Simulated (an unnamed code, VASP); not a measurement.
AlN in VASP and in the unnamed code

```
Al N
1.0
     3.11000    0.00000    0.00000
    -1.55500    2.69334    0.00000
     0.00000    0.00000   28.00000
Al N
1 1
Cartesian
  0.0000 1.7956 14.4285
  1.5550 0.8978 13.5715
```

Alike in both runs: task single point; functional r2SCAN; k mesh 9 × 9 × 1; occupations gaussian, width 0.02 eV; no spin polarisation.

```csv
,VASP,unnamed code
version,VASP 6.6.1,unnamed code
potentials or method,"VASP PAW PBE potentials, release 64 (Al, N), cutoff 580 eV","scalar-relativistic, plane waves, PAW"
valence electrons in the cell,8,8
```

The unnamed code gave:

| Quantity | Value |
| --- | --- |
| gap on the k mesh at the Fermi level (eV) | 0.40 |
| least direct gap on the mesh (eV) | 0.40 |
| rms of the force components (eV/Å) | 3.388 |

**Question.** Estimate VASP's values.

**Answer.** gap on the k mesh at the Fermi level (eV): 0.41; least direct gap on the mesh (eV): 0.41; rms of the force components (eV/Å): 3.392.

VASP's potentials were made for PBE, not for r2SCAN. Atom by atom the forces differ by 0.004 eV/Å (rms over components). With one functional, cell and mesh, what is left measures potentials, basis and numerics.

Cost of the runs:

|  | VASP | unnamed code |
| --- | --- | --- |
| wall time | not given | 2.6 s |
| run on | 1 core | 4 threads |
| processor | Intel Xeon 6975P-C (Granite Rapids) | Intel Xeon 6975P-C (Granite Rapids) |
| launch command | `mpirun -np 1 vasp_std > vasp.out` | `dft run input.yaml --threads 4 --pin off --max-ram 12288MiB --backend cpu --events-out ev --progress --plain --runs-dir out` |

Each run was timed once on a host shared with other jobs, which can slow it. A run may also have computed things that aren't shown. The unnamed code was a development build.
